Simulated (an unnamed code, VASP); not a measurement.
**One calculation of Pt, two programs**

```xyz
1
Lattice="-1.5822 1.5850 1.5847 1.6029 -1.5798 1.6002 1.5675 1.5651 -1.5795" Properties=species:S:1:pos:R:3 pbc="T T T"
Pt    0.0000    0.0000    0.0000
```

Change from the starting cell: cell sheared at random, sigma 0.01, atoms nudged by 0.01 Å.

Alike in both runs: functional PBEsol-based screened hybrid with a share of 0.25 of exact exchange and HFSCREEN = 0.207; k mesh 6 × 6 × 6; occupations fermi-dirac, width 0.05 eV; no spin polarisation.

|  | VASP | unnamed code |
| --- | --- | --- |
| version | VASP 6.6.1 | unnamed code |
| potentials or method | VASP PAW PBE potentials, release 64 (Pt) | unnamed-code PAW |
| plane-wave cutoff (eV) | 520 | 420 |
| valence electrons in the cell | 10 | 18 |
| task | single point | band structure |

```csv
,VASP,unnamed code,unnamed code less VASP
gap on the k mesh at the Fermi level (eV),none,none,-
pressure (GPa),-14.5,-14.8,-0.33
"traceless stress, the component that is largest in VASP (GPa)",-2.38,-2.39,-0.011
```

VASP's potentials were made for PBE, not for PBEsol-based screened hybrid. A gap of «none» marks a metal or a gap that the smearing closes. The functional is the same, so the differences come from potentials, cutoffs and numerics. VASP's potentials hold 10 valence electrons a cell and the unnamed code's 18, so a difference there can come from the potentials and not from the codes.

The k mesh is coarse, so the values compare programs but aren't converged. Spin-orbit coupling is off throughout.

Run times:

- unnamed code: 255 s of wall time on 1 NVIDIA H100 GPU, with 2 threads of an AMD EPYC 7R13 (Zen 3).

Each time is that of a single run on a shared host, so it is rough. A run may also have computed things that aren't shown. The unnamed code was a development build.
